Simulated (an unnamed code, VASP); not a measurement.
**One calculation of V, two programs**

```
CELL_PARAMETERS angstrom
-1.50794 1.50794 1.50794
1.50794 -1.50794 1.50794
1.50794 1.50794 -1.50794
ATOMIC_POSITIONS crystal
V 0.00000 0.00000 0.00000
```

Change from the starting cell: volume scaled by 0.99.

Alike in both runs: task single point; functional PBEsol; k mesh 19 × 19 × 19; occupations fermi-dirac, width 0.03 eV; collinear spin.

```csv
,VASP,unnamed code
version,VASP 6.6.1,unnamed code
potentials or method,"VASP PAW PBE potentials, release 64 (V_sv), cutoff 520 eV","all-electron LAPW, scalar-relativistic"
```

The unnamed code gave:

```
pressure (GPa)           : -10.3
net moment per atom (μB) : 0.00
```

Problem. What did VASP give for the same quantities?

Solution. Pressure (GPa): -10.1; net moment per atom (μB): 0.00.

VASP's potentials were made for PBE, not for PBEsol. The unnamed code ran all-electron here, and VASP with PAW potentials. The unnamed code's warnings: seeded moment not kept.

Run times:

- unnamed code: 30 s of wall time on 1 thread of an Arm Neoverse V1, started by `dft run input.yaml --threads 1 --pin off --max-ram 3072MiB --backend cpu --events-out ev --progress --plain --runs-dir out`.

Each time is that of a single run on a shared host, so it is rough. A run may also have computed things that aren't shown. The unnamed code was a development build.
